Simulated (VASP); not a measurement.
Write the native input for VASP 6.6.1 that does the following.

```
Task                   : single point
Functional             : PBE
Potentials or basis    : VASP PAW PBE potentials, release 64 (Mn_pv)
Cutoff                 : 520 eV
k mesh                 : 18 × 18 × 18
Occupations            : fermi-dirac, width 0.1 eV
Spin                   : no spin polarisation
Dipole correction      : no
Further INCAR settings : ALGO = Normal; EDIFF = 1e-06; NBANDS = 20
```

The structure of Mn lies in POSCAR:

```
Mn
1.0
    0.0000000000      2.4761568683      2.4761568683
    2.4761568683      0.0000000000      2.4761568683
    2.4761568683      2.4761568683      0.0000000000
Mn
2
Direct
    0.1250000000      0.1250000000      0.1250000000
    0.8750000000      0.8750000000      0.8750000000
```

This isn't the form of Mn at room conditions, which is a 58-atom cubic cell.

The input as run:

INCAR

```
SYSTEM = Mn
PREC = Accurate
ENCUT = 520
EDIFF = 1E-6
ISMEAR = -1
SIGMA = 0.1
LREAL = .False.
LASPH = .True.
NELM = 60
ALGO = Normal
ISIF = 2
LWAVE = .False.
LCHARG = .False.
GGA = PE
NBANDS = 20
```

KPOINTS

```
regular mesh
0
Gamma
  18 18 18
  0 0 0
```

Potentials or basis: VASP PAW PBE potentials, release 64 (Mn_pv).

Run with:

```bash
$ cat potpaw_PBE.64/Mn_pv/POTCAR > POTCAR
$ mpirun -np 1 vasp_std > vasp.out
```

It gave:

```
Pressure               : 0.5 GPa
Band gap on the k mesh : zero (bands 13 and 14 overlap by 0.69 eV)
```

Caveat: the run has no spin polarisation.

Run time: 63 s on 1 thread of Intel(R) Xeon(R) Platinum 8488C (Sapphire Rapids), on a shared host, peak memory 0.22 GiB.
